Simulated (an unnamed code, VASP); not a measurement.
**Cu in VASP and in the unnamed code**

```
Cu
1.0
     2.66714    0.00000    0.00000
    -1.33357    2.19459    0.00000
     0.00000    0.00000    4.11257
Cu
2
Direct
  0.33333 0.66667 0.25000
  0.66667 0.33333 0.75000
```

Change from the starting cell: strain +0.0525 x Voigt [1, 0, 0, 0, 0, 0], atoms carried along.

Alike in both runs: task single point; functional PBEsol; k mesh 24 × 24 × 12; occupations gaussian, width 0.15 eV; no spin polarisation.

```csv
,VASP,unnamed code
version,VASP 6.6.1,unnamed code
potentials or method,"VASP PAW PBE potentials, release 64 (Cu)","scalar-relativistic, plane waves, PAW"
plane-wave cutoff (eV),520,420
valence electrons in the cell,22,38
```

|  | VASP | unnamed code | unnamed code less VASP |
| --- | --- | --- | --- |
| gap on the k mesh at the Fermi level (eV) | none | none | - |
| pressure (GPa) | -7.8 | -8.3 | -0.49 |
| traceless stress, the component that is largest in VASP (GPa) | -3.92 | -3.94 | -0.020 |
| rms of the force components (eV/Å) | 0.051 | 0.051 | +0.0001 |

VASP's potentials were made for PBE, not for PBEsol. Atom by atom the forces differ by 0.000 eV/Å (rms over components). A gap of «none» marks a metal or a gap that the smearing closes. VASP's potentials hold 22 valence electrons a cell and the unnamed code's 38, so a difference there can come from the potentials and not from the codes.

Time and hardware:

|  | VASP | unnamed code |
| --- | --- | --- |
| wall time | not given | 25 s |
| run on | 1 core | 1 thread |
| processor | Intel Xeon 8259CL | Intel Xeon Platinum 8259CL (Skylake/Cascade Lake) |
| launch command | `mpirun -np 1 vasp_std > vasp.out` | `dft run input.yaml --threads 1 --pin off --max-ram 2560MiB --backend cpu --events-out ev --progress --plain --runs-dir out` |

Each time is that of a single run on a host shared with other jobs, which can slow it. A time includes anything else that the run computed. The unnamed code was a development build. These times show the scale of the cost.
